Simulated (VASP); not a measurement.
## LiB4O2: single point with PBE

LiB4O2:

```xyz
7
Lattice="-2.0247 2.0247 5.4875 2.0247 -2.0247 5.4875 2.0247 2.0247 -5.4875" Properties=species:S:1:pos:R:3 pbc="T T T"
Li    0.0000    0.0000    0.0000
B     0.0000    2.0247    0.0000
B     2.0247    0.0000    0.0000
B     0.0000    0.0000    1.9458
B     0.0000    0.0000    9.0293
O     0.0000    0.0000    3.1713
O     0.0000    0.0000    7.8038
```

```yaml
Program: VASP 6.6.1
Task: single point
Functional: PBE
Potentials_or_basis: VASP PAW PBE potentials, release 64 (Li_sv, B, O)
Cutoff: 520 eV
k_mesh: 8 × 8 × 8
Occupations: gaussian, width 0.1 eV
Spin: no spin polarisation
Dipole_correction: no
Further_INCAR_settings: ALGO = Normal; EDIFF = 1e-06; NBANDS = 22
```

* Largest force: 0.091 eV/Å
* Band gap on the k mesh: zero (an odd number of electrons rules out a gap without spin polarisation)

Forces in eV/Å, atoms in the order of the input:
```
Li   0.000  0.000  0.000
B    0.000  0.000  0.000
B    0.000  0.000  0.000
B    0.000  0.000 -0.069
B    0.000  0.000  0.069
O    0.000  0.000  0.091
O    0.000  0.000 -0.091
```

Levels at points of the mesh, in eV from the Fermi level:
| k point | band 10 | band 11 | band 12 | band 13 | band 14 | band 15 | band 16 | band 17 | band 18 | band 19 |
| --- | --- | --- | --- | --- | --- | --- | --- | --- | --- | --- |
| (0.00, 0.00, 0.00) | -2.46 | -2.21 | -2.21 | -1.59 | -1.59 | -0.16 | 2.43 | 3.63 | 3.93 | 3.93 |
| (0.50, 0.00, 0.00) | -3.29 | -3.24 | -2.20 | -0.42 | -0.23 | 0.85 | 1.71 | 2.45 | 3.07 | 3.29 |
| (0.50, 0.50, 0.00) | -3.61 | -2.22 | -1.96 | -1.95 | -1.02 | 0.08 | 1.49 | 2.55 | 4.33 | 4.88 |
| (0.50, 0.50, 0.50) | -2.49 | -2.19 | -2.19 | -1.08 | -1.08 | 0.18 | 2.64 | 3.78 | 3.78 | 3.88 |

Wall time 110 s on 1 thread of Intel(R) Xeon(R) 6975P-C (Granite Rapids) (shared host), peak memory 0.37 GiB.

Caveat: an odd number of electrons without spin polarisation forces a metal; a magnetic or distorted state may lie lower.
